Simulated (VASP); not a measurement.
Input of a VASP 6.6.1 run:

Contents of INCAR:

```
SYSTEM = Sb
PREC = Accurate
ENCUT = 500
EDIFF = 1E-7
ISMEAR = 0
SIGMA = 0.1
LREAL = .FALSE.
LASPH = .TRUE.
NELM = 120
ALGO = Normal
ISIF = 3
LWAVE = .FALSE.
LCHARG = .FALSE.
GGA = PE
IBRION = 2
NSW = 70
EDIFFG = -0.008
PSTRESS = 300.0
GGA_COMPAT = .FALSE.
NELMIN = 4
```

File KPOINTS:

```
regular mesh
0
G
  14 10 10
  0 0 0
```

POSCAR

```
Sb
1.0
    2.8544351646      0.0000000000      0.0095210823
    0.0000000000      4.0273644814      0.0000000000
   -0.0221182432      0.0000000000      4.0271539747
Sb
2
Direct
    1.0000122596      0.7500000000      0.7499992269
   -0.0000122596      0.2500000000      0.2500007731
```

Potentials or basis: VASP PAW PBE potentials, release 64 (Sb).

Run with:

```console
$ cat potpaw_PBE.64/Sb/POTCAR > POTCAR
$ mpirun -np 1 vasp_std > vasp.out
```

**Question.** Estimate the relaxed cell.

**Answer.** a = 2.834 Å, b = 4.001 Å, c = 4.001 Å, α = 90.00°, β = 90.13°, γ = 90.00°.

**Question.** Predict the space group after relaxing (to 0.1 Å).

**Answer.** Pm-3m (No. 221).

Final structure:
```
Sb
1.0
     2.83417    0.00000    0.00929
     0.00000    4.00144    0.00000
    -0.02220    0.00000    4.00123
Sb
2
Direct
  0.00001 0.75000 0.75000
  0.99999 0.25000 0.25000
```

Timing: the PBE cell relaxation behind this (2 atoms in its input) took 8.6 min of wall time on one MPI rank of virtual AMD Turin. The host was shared with other jobs, which can slow a run.
